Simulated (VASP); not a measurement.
Te: single point with HSE06

Crystal: Te.

```
Te
1.0
     4.51811    0.00000    0.00000
    -2.25906    3.91280    0.00000
     0.00000    0.00000    5.95777
Te
3
Direct
  0.26832 0.00000 0.33333
  0.00000 0.26832 0.66667
  0.73168 0.73168 0.00000
```

```yaml
Program: VASP 6.6.1
Task: single point
Functional: HSE06
Potentials_or_basis: VASP PAW PBE potentials, release 64 (Te)
Cutoff: 520 eV
k_mesh: 6 × 6 × 4
Occupations: fermi-dirac, width 0.05 eV
Spin: no spin polarisation
```

| Item | Value |
| --- | --- |
| Pressure | -2.1 GPa |
| Largest force | 0.481 eV/Å |
| Band gap on the k mesh | 0.63 eV |

Forces in eV/Å, atoms in the order of the input:
```
Te  -0.481  0.000  0.000
Te   0.241 -0.417  0.000
Te   0.241  0.417  0.000
```

Stress tensor (GPa, compression positive):
```
-1.66  0.00  0.00
 0.00 -1.66  0.00
 0.00  0.00 -3.01
```

Levels at points of the mesh, in eV from the valence-band top:
| k point | band 5 | band 6 | band 7 | band 8 | band 9 | band 10 | band 11 | band 12 | band 13 | band 14 |
| --- | --- | --- | --- | --- | --- | --- | --- | --- | --- | --- |
| (0.00, 0.00, 0.00) | -2.89 | -2.89 | -1.80 | -1.80 | -0.93 | 1.50 | 1.50 | 2.15 | 5.71 | 5.71 |
| (0.50, 0.00, 0.00) | -4.62 | -3.81 | -3.67 | -1.05 | -0.88 | 1.33 | 1.42 | 3.65 | 4.33 | 8.10 |
| (0.00, 0.00, 0.50) | -2.82 | -2.82 | -1.47 | -1.15 | -1.15 | 0.95 | 0.95 | 0.95 | 4.79 | 5.99 |
| (0.50, 0.00, 0.50) | -3.86 | -3.82 | -2.55 | -2.20 | -0.16 | 1.26 | 2.50 | 3.10 | 5.32 | 6.04 |

Run time: 51 min on 2 MPI ranks on Intel(R) Xeon(R) Platinum 8259CL CPU @ 2.50GHz (Skylake/Cascade Lake) (shared host), peak memory 0.38 GiB a rank.

Caveat: the PAW data sets were made with another functional, which shifts forces and pressure a little; spin-orbit coupling is left out, which moves the levels of the heavy elements. A k mesh can miss the band edges.
